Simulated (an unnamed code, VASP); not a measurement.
**Ge2Sb2Te5: VASP beside the unnamed code**

Contents of INCAR:

```
SYSTEM = Ge2Sb2Te5
PREC = Accurate
ENCUT = 500
EDIFF = 1E-6
ISMEAR = 0
SIGMA = 0.1
LREAL = .False.
LASPH = .True.
NELM = 120
ALGO = Normal
ISIF = 2
LWAVE = .False.
LCHARG = .True.
LELF = .True.
LVHAR = .True.
NBANDS = 44
GGA_COMPAT = .False.
```

Contents of KPOINTS:

```
regular mesh
0
Gamma
  6 6 1
  0 0 0
```

Contents of POSCAR:

```
Ge2Sb2Te5
1.0
    4.2940644200      0.0000000000      0.0000000000
   -2.1470322100      3.7187688800      0.0000000000
    0.0000000000      0.0000000000     17.1013460000
Ge Sb Te
2 2 5
Direct
    0.3333333300      0.6666666700      0.8971050000
    0.6666666700      0.3333333300      0.1028950000
    0.0000000000      0.0000000000      0.6799320000
    0.0000000000      0.0000000000      0.3200680000
    0.0000000000      0.0000000000      0.0000000000
    0.6666666700      0.3333333300      0.7984580000
    0.3333333300      0.6666666700      0.2015420000
    0.3333333300      0.6666666700      0.5801080000
    0.6666666700      0.3333333300      0.4198920000
```

Input for the unnamed code:

```yaml
crystal:
  lattice:
    - [4.29406442, 0.0, 0.0]
    - [-2.14703221, 3.71876888, 0.0]
    - [0.0, 0.0, 17.101346]
  atoms:
    - { symbol: Ge, position: [0.33333333, 0.66666667, 0.897105] }
    - { symbol: Ge, position: [0.66666667, 0.33333333, 0.102895] }
    - { symbol: Sb, position: [0.0, 0.0, 0.679932] }
    - { symbol: Sb, position: [0.0, 0.0, 0.320068] }
    - { symbol: Te, position: [0.0, 0.0, 0.0] }
    - { symbol: Te, position: [0.66666667, 0.33333333, 0.798458] }
    - { symbol: Te, position: [0.33333333, 0.66666667, 0.201542] }
    - { symbol: Te, position: [0.33333333, 0.66666667, 0.580108] }
    - { symbol: Te, position: [0.66666667, 0.33333333, 0.419892] }
basis:
  ecutwfc: 420
kpoints:
  mp_grid: { grid: [6, 6, 1] }
hamiltonian:
  xc: lda
  pseudopotentials: { kind: paw, paw: { folder: soft_1 } }
scf:
  occupations: { method: gaussian, width: 0.1 }
output:
  forces: true
  stress: true
  eigenvalues: true
```

Alike in both runs: task single point; functional LDA; k mesh 6 × 6 × 1; occupations gaussian, width 0.1 eV; no spin polarisation.

|  | VASP | unnamed code |
| --- | --- | --- |
| version | VASP 6.6.1 | unnamed code |
| potentials or method | VASP PAW LDA potentials, release 64 (Ge_d, Sb, Te), cutoff 500 eV | scalar-relativistic, plane waves, PAW |
| valence electrons in the cell | 68 | 138 |

```csv
,VASP,unnamed code,unnamed code less VASP
gap on the k mesh at the Fermi level (eV),0.27,0.28,+0.009
least direct gap on the mesh (eV),0.27,0.28,+0.009
pressure (GPa),-3.3,-3.4,-0.08
rms of the force components (eV/Å),0.052,0.061,+0.0089
```

LDA's correlation is that of Perdew and Zunger in VASP and of Perdew and Wang (1992) in the unnamed code. Atom by atom the forces differ by 0.014 eV/Å (rms over components). VASP's potentials hold 68 valence electrons a cell and the unnamed code's 138, so a difference there can come from the potentials and not from the codes.

Spin-orbit coupling is off throughout.

How long it took:

|  | VASP | unnamed code |
| --- | --- | --- |
| wall time | not given | 2.4 s |
| run on | 1 core | 4 threads |
| processor | Intel Xeon Platinum 8259CL (Skylake/Cascade Lake) | Intel Xeon Platinum 8488C (Sapphire Rapids) |
| launch command | `mpirun -np 1 vasp_std > vasp.out` | `dft run input.yaml --threads 4 --pin off --max-ram 10240MiB --backend cpu --events-out ev --progress --plain --runs-dir out` |

Each time is that of a single run on a host shared with other jobs, which can slow it. A time includes anything else that the run computed. The unnamed code was a development build.
